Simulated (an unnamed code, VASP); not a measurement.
**One calculation of Bi, two programs**

INCAR

```
ALGO = Normal ; EDIFF = 1E-6
ENCUT = 520 ; GGA = CA
ISIF = 2 ; ISMEAR = -1
LASPH = True ; LCHARG = True
LELF = True ; LREAL = False
LVHAR = True ; LWAVE = False
NBANDS = 14 ; NELM = 100
PREC = Accurate ; SIGMA = 0.1
```

KPOINTS

```
k-points
0
Gamma
  13 13 13
```

File POSCAR:

```
Bi
1.0
    0.0000000000      2.5171354954      2.5171354954
    2.5171354954      0.0000000000      2.5171354954
    2.5171354954      2.5171354954      0.0000000000
Bi
1
Direct
    0.0000000000      0.0000000000      0.0000000000
```

Input for the unnamed code:

```yaml
crystal:
  lattice:
    - [0.0, 2.5171354954, 2.5171354954]
    - [2.5171354954, 0.0, 2.5171354954]
    - [2.5171354954, 2.5171354954, 0.0]
  atoms:
    - { symbol: Bi, position: [0.0, 0.0, 0.0] }
hamiltonian:
  xc: lda
  pseudopotentials:
    kind: paw
    paw:
      Bi: "pseudopotentials/Bi.paw"
basis:
  ecutwfc: 420
  fft_grid_basis: typed
kpoints:
  mp_grid: { grid: [13, 13, 13], shift: [0, 0, 0] }
magnetization:
  spin_polarized: false
scf:
  occupations: { method: fermi_dirac, width: 0.1 }
  lower_state_search: "off"
output:
  stress: true
```

Alike in both runs: task single point; functional LDA; k mesh 13 × 13 × 13; occupations fermi-dirac, width 0.1 eV; no spin polarisation.

|  | VASP | unnamed code |
| --- | --- | --- |
| version | VASP 6.6.1 | unnamed code |
| potentials or method | VASP PAW LDA potentials, release 64 (Bi_d), cutoff 520 eV | plane waves (420 eV) with PAW, scalar-relativistic |
| valence electrons in the cell | 15 | 15 |

The unnamed code gave:

- pressure (GPa): -4.1

**Question.** Which values does VASP return?

**Answer.** Pressure (GPa): -4.0.

LDA's correlation is that of Perdew and Zunger in VASP and of Perdew and Wang (1992) in the unnamed code.

Neither program's run includes spin-orbit coupling.

Run times:

- unnamed code: 0.55 s of wall time on 2 threads of an AMD EPYC 9R45 (Zen 5).

Each run was timed once on a host shared with other jobs, which can slow it. A run may also have computed things that aren't shown. The unnamed code was a development build.
